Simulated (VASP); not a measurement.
# Au (P6_3/mmc) in VASP: notebook, part 2 of 2

VASP 6.6.1.

## Step 5: Single point, PBE-based screened hybrid with 25 % exact exchange

This run uses another cell than the first one, of 17.91 Å³/atom.

Contents of POSCAR:

```
Au
1.0
    2.8456868352      0.0000000000      0.0000000000
   -1.4228434176      2.4644370905      0.0000000000
    0.0000000000      0.0000000000      5.1071120390
Au
2
Direct
    0.6666666667      0.3333333333      0.2500000000
    0.3333333333      0.6666666667      0.7500000000
```

Contents of INCAR.step1:

```
  PREC = Accurate
  ENCUT = 520
  EDIFF = 1E-5
  ISMEAR = -1
  SIGMA = 0.05
  LREAL = False
  LASPH = True
  NELM = 100
  ALGO = Normal
  ISIF = 2
  LWAVE = True
  LCHARG = False
  NBANDS = 18
  GGA = PE
```

Contents of INCAR.step2:

```
  PREC = Accurate
  ENCUT = 520
  EDIFF = 1E-6
  ISMEAR = -1
  SIGMA = 0.05
  LREAL = False
  LASPH = True
  NELM = 100
  ALGO = Normal
  ISIF = 2
  LWAVE = False
  LCHARG = False
  GGA = PE
  LHFCALC = True
  AEXX = 0.25
  HFSCREEN = 0.3
  PRECFOCK = Normal
  NBANDS = 18
  ISTART = 1
```

Contents of KPOINTS:

```
regular mesh
0
Gamma
  6 6 3
```

Potentials or basis: VASP PAW PBE potentials, release 64 (Au).

Run with:

```sh
$ cat potpaw_PBE.64/Au/POTCAR > POTCAR
$ cp INCAR.step1 INCAR
$ mpirun -np 1 vasp_std > vasp.out
$ cp INCAR.step2 INCAR
$ mpirun -np 1 vasp_std > vasp.out
```

OUTCAR:

```text
PREC = Accurate
   ENCUT = 520
   EDIFF = 1E-6
   ISMEAR = -1
   LREAL = False
   LASPH = True
   NELM = 100
   ISIF = 2
   GGA = PE
   LHFCALC = True
   AEXX = 0.25
   HFSCREEN = 0.3
   PRECFOCK = Normal
   ISTART = 1

 ion  position               nearest neighbor table
   1  0.667  0.333  0.250-   2 3.04   2 3.04   2 3.04   2 3.04   2 3.04   2 3.04
   2  0.333  0.667  0.750-   1 3.04   1 3.04   1 3.04   1 3.04   1 3.04   1 3.04

  LATTYP: Found a hexagonal cell.
 ALAT       =     2.8456868352
 C/A-ratio  =     1.7946851972

  Lattice vectors:

 A1 = (   2.8456868352,   0.0000000000,   0.0000000000)
 A2 = (  -1.4228434176,   2.4644370905,   0.0000000000)
 A3 = (   0.0000000000,   0.0000000000,   5.1071120390)

Analysis of symmetry for initial positions (statically):
=====================================================================
 Subroutine PRICEL returns:
 Original cell was already a primitive cell.

 Routine SETGRP: Setting up the symmetry group for a
 hexagonal supercell.

 Subroutine GETGRP returns: Found 24 space group operations
 (whereof 12 operations were pure point group operations)
 out of a pool of 24 trial point group operations.

The static configuration has the point symmetry D_3d.
 The point group associated with its full space group is D_6h.

Analysis of symmetry for dynamics (positions and initial velocities):
=====================================================================
 Subroutine PRICEL returns:
 Original cell was already a primitive cell.

 Routine SETGRP: Setting up the symmetry group for a
 hexagonal supercell.

 Subroutine GETGRP returns: Found 24 space group operations
 (whereof 12 operations were pure point group operations)
 out of a pool of 24 trial point group operations.

The dynamic configuration has the point symmetry D_3d.
 The point group associated with its full space group is D_6h.

 Subroutine INISYM returns: Found 24 space group operations
 (whereof 12 operations are pure point group operations),
 and found     1 'primitive' translations

----------------------------------------------------------------------------------------

                                     Primitive cell

  volume of cell :      35.8163

  direct lattice vectors                    reciprocal lattice vectors
     2.845686835  0.000000000  0.000000000     0.351409012  0.202886088  0.000000000
    -1.422843418  2.464437091  0.000000000     0.000000000  0.405772176  0.000000000
     0.000000000  0.000000000  5.107112039     0.000000000  0.000000000  0.195805377

  length of vectors
     2.845686835  2.845686835  5.107112039     0.405772176  0.405772176  0.195805377

  position of ions in fractional coordinates (direct lattice)
     0.666666667  0.333333333  0.250000000
     0.333333333  0.666666667  0.750000000

  ion indices of the primitive-cell ions
   primitive index   ion index
                 1           1
                 2           2

----------------------------------------------------------------------------------------
[... 33 lines left out ...]
  0.333333  0.333333  0.000000      2.000000
  0.000000  0.000000  0.333333      2.000000
  0.166667  0.000000  0.333333     12.000000
  0.333333  0.000000  0.333333     12.000000
  0.500000  0.000000  0.333333      6.000000
  0.166667  0.166667  0.333333     12.000000
  0.333333  0.166667  0.333333     24.000000
  0.333333  0.333333  0.333333      4.000000
   k-points           NKPTS =     14   k-points in BZ     NKDIM =    108   number of bands    NBANDS=     18
   number of dos      NEDOS =    301   number of ions     NIONS =      2
   total plane-waves  NPLWV =  23040
   dimension x,y,z NGX =    24 NGY =   24 NGZ =   40
   dimension x,y,z NGXF=    48 NGYF=   48 NGZF=   80
   ions per type =               2
   NGX,Y,Z   is equivalent  to a cutoff of  14.02, 14.02, 13.02 a.u.
   NGXF,Y,Z  is equivalent  to a cutoff of  28.04, 28.04, 26.04 a.u.
 SYSTEM =  unknown system
   PREC   = accura    normal or accurate (medium, high low for compatibility)
   ISTART =      1    job   : 0-new  1-cont  2-samecut
   ICHARG =      0    charge: 1-file 2-atom 10-const
   ISPIN  =      1    spin polarized calculation?
   LNONCOLLINEAR =      F non collinear calculations
   LSORBIT =      F    spin-orbit coupling
   LASPH  =      T    aspherical Exc in radial PAW
   ENCUT  =  520.0 eV  38.22 Ry    6.18 a.u.   5.29  5.29  9.50*2*pi/ulx,y,z
   NELM   =    100;   NELMIN=  2; NELMDL=  0     # of ELM steps
   EDIFF  = 0.1E-05   stopping-criterion for ELM
   LREAL  =      F    real-space projection
   EDIFFG = 0.1E-04   stopping-criterion for IOM
   NSW    =      0    number of steps for IOM
   IBRION =     -1    ionic relax: 0-MD 1-quasi-New 2-CG
   NFREE  =      0    steps in history (QN), initial steepest desc. (CG)
   ISIF   =      2    stress and relaxation
   ISYM   =      3    0-nonsym 1-usesym 2-fastsym
   POTIM  = 0.5000    time-step for ionic-motion
   TEBEG  =    0.0;   TEEND  =   0.0 temperature during run
   PSTRESS=    0.0 pullay stress
   NELECT =      22.0000    total number of electrons
   NUPDOWN=      -1.0000    fix difference up-down
   EMIN   =  10.00;   EMAX   =-10.00  energy-range for DOS
   EFERMI =   0.00;   METHOD = LEGACY
   ISMEAR =    -1;   SIGMA  =   0.05  broadening in eV -4-tet -1-fermi 0-gaus
   EFERMI_NEDOS =   21; number of points for ismear=-14 and -15
   IALGO  =     38    algorithm
   IMIX   =      1    mixing-type and parameters
     AMIX     =   0.40;   BMIX     =  1.00
     AMIX_MAG =   1.60;   BMIX_MAG =  1.00
  volume/ion in A,a.u.               =      17.91       120.85
  Fermi-wavevector in a.u.,A,eV,Ry     =   1.391625  2.629790 26.349328  1.936621
  Thomas-Fermi vector in A             =   2.515446
   LORBIT       =      0    0 simple, 1 ext, 2 COOP (PROOUT), +10 PAW based schemes
   GGA     = PE    functional components
   LHFCALC =     T    Hartree Fock is set to
   PRECFOCK=normal    Normal, Fast or Accurate (Low or Medium for compatibility)
   ENCUT4O =  -1.0   cutoff for four orbital integrals eV
   NKREDX  =     1    reduce k-point grid by
   NKREDY  =     1    reduce k-point grid by
   NKREDZ  =     1    reduce k-point grid by
   AEXX    =    0.2500 exact exchange contribution
   HFSCREEN=    0.3000 screening length (either q_TF or 0.3 A-1)
   HFSCREENC=   0.3000 screening length for correlation (either q_TF or 0.3 A-1)
   ENCUTFOCK=  -1.0 apply spherical cutoff to Coloumb kernel
   IVDW    =     0    specifies the selected vdW correction
   LEPSILON=     F    determine dielectric tensor
   LRPA    =     F    only Hartree local field effects (RPA)
 non-spin polarized calculation
  energy-cutoff  :      520.00
  volume of cell :       35.82
 maximum number of plane-waves:       972
 NGX is ok and might be reduce to    24

 number of electron      22.0000000 magnetization

 Free energy of the ion-electron system (eV)
  ---------------------------------------------------
  ext. energy  EPLUGINS =         0.00000000
  ---------------------------------------------------
  free energy    TOTEN  =        -6.55042553 eV

  energy without entropy =       -6.54343248  energy(sigma->0) =       -6.54692901

 E-fermi :   8.5302     XC(G=0): -10.2827

 val. band max:        8.4189021848   @ k =   0.3333   0.1667   0.0000
 cond. band min:       8.6106258655   @ k =   0.5000   0.0000   0.3333
 fundamental gap:      0.1917236807
 Fermi energy:         8.5301836307

 k-point     1 :       0.0000    0.0000    0.0000
  band No.  band energies     occupation
      1      -1.6883      2.00000
      2       0.3261      2.00000
      3       2.5271      2.00000
      4       3.0919      2.00000
      5       3.0919      2.00000
      6       3.3158      2.00000
[... 271 lines left out ...]
      5       3.1251      2.00000
      6       3.1251      2.00000
[... 10 lines left out ...]
     17      23.2759      0.00000
     18      23.2759      0.00000

------------------------ aborting loop because EDIFF is reached ----------------------------------------

  FORCE on cell =-STRESS in cart. coord.  units (eV):
  Direction    XX          YY          ZZ          XY          YZ          ZX
  --------------------------------------------------------------------------------------
  -------------------------------------------------------------------------------------
  Total        0.0679911      0.0679911     -0.0031773      0.0000000     -0.0000000      0.0000000
  in kB        3.0414628      3.0414628     -0.1421304      0.0000000     -0.0000000      0.0000000
  external PRESSURE =       1.9802651 kB  Pullay stress =       0.0000000 kB

 VOLUME and BASIS-vectors are now :
 -----------------------------------------------------------------------------
  energy-cutoff  :      520.00
  volume of cell :       35.82
      direct lattice vectors                 reciprocal lattice vectors
     2.845686835  0.000000000  0.000000000     0.351409012  0.202886088  0.000000000
    -1.422843418  2.464437091  0.000000000     0.000000000  0.405772176  0.000000000
     0.000000000  0.000000000  5.107112039     0.000000000  0.000000000  0.195805377

 POSITION                                       TOTAL-FORCE (eV/Angst)
 -----------------------------------------------------------------------------------
      1.42284      0.82148      1.27678        -0.000000      0.000000      0.000000
     -0.00000      1.64296      3.83033         0.000000     -0.000000     -0.000000
 -----------------------------------------------------------------------------------
    total drift:                                0.000000     -0.000000     -0.000000

  FREE ENERGIE OF THE ION-ELECTRON SYSTEM (eV)
  ---------------------------------------------------
  free  energy   TOTEN  =        -6.5504255337 eV

  energy  without entropy=       -6.5434324808  energy(sigma->0) =       -6.54692901
```

It took 22 min on 1 thread of Intel Xeon Platinum 8259CL at 2.50GHz (Skylake/Cascade Lake), shared host; peak memory 0.26 GiB.

What came out:

```yaml
Free_energy: -6.5504 eV
Pressure: 0.2 GPa
Band_gap_on_the_k_mesh: zero (bands 11 and 12 overlap by 7.21 eV)
```

Stress tensor (GPa, compression positive):
```
 0.30  0.00  0.00
 0.00  0.30  0.00
 0.00  0.00 -0.01
```

Caveat: the k points lie up to 0.42 Å⁻¹ apart, too coarse for converged energies and pressures of a metal; the PAW data sets were made with another functional, which shifts forces and pressure a little; spin-orbit coupling is left out, which moves the levels of the heavy elements.

## Step 6: Overview

```csv
task,level,potentials or basis,cell,cutoff (eV),share of exact exchange,screening parameter,gap on the mesh (eV),pressure (GPa)
relaxation of cell and atoms,B3LYP,"VASP PAW PBE potentials, release 64 (Au)","relaxed from a = 2.900, b = 2.900, c = 4.880 Å, angles 90.0, 90.0, 120.0°, 2 atoms",600,0.2,-,none,0.0
single point,HF,"VASP PAW PBE potentials, release 64 (Au_sv_GW)","a = 2.988, b = 2.988, c = 5.358 Å, angles 90.0, 90.0, 120.0°, 2 atoms",400,1,-,none,-4.6
single point,HSE06,"VASP PAW PBE potentials, release 64 (Au)","a = 2.845, b = 2.845, c = 5.099 Å, angles 90.0, 90.0, 120.0°, 2 atoms",520,0.25,0.2079 1/Å,none,0.2
single point,PBE-based screened hybrid with 25 % exact exchange,"VASP PAW PBE potentials, release 64 (Au)","a = 2.846, b = 2.846, c = 5.107 Å, angles 90.0, 90.0, 120.0°, 2 atoms",520,0.25,0.3 1/Å,none,0.2
```

Alike in all rows: no spin polarisation; k mesh 6 × 6 × 3; smearing fermi-dirac 0.05 eV.

Caveats: all runs use coarse meshes; the PAW data sets were made with another functional, which shifts forces and pressure a little; spin-orbit coupling is left out, which moves the levels of the heavy elements.

Absolute energies hang on the potentials; compare differences alone.

The gap in the log of VASP goes by the Fermi energy; the results here count the filled bands.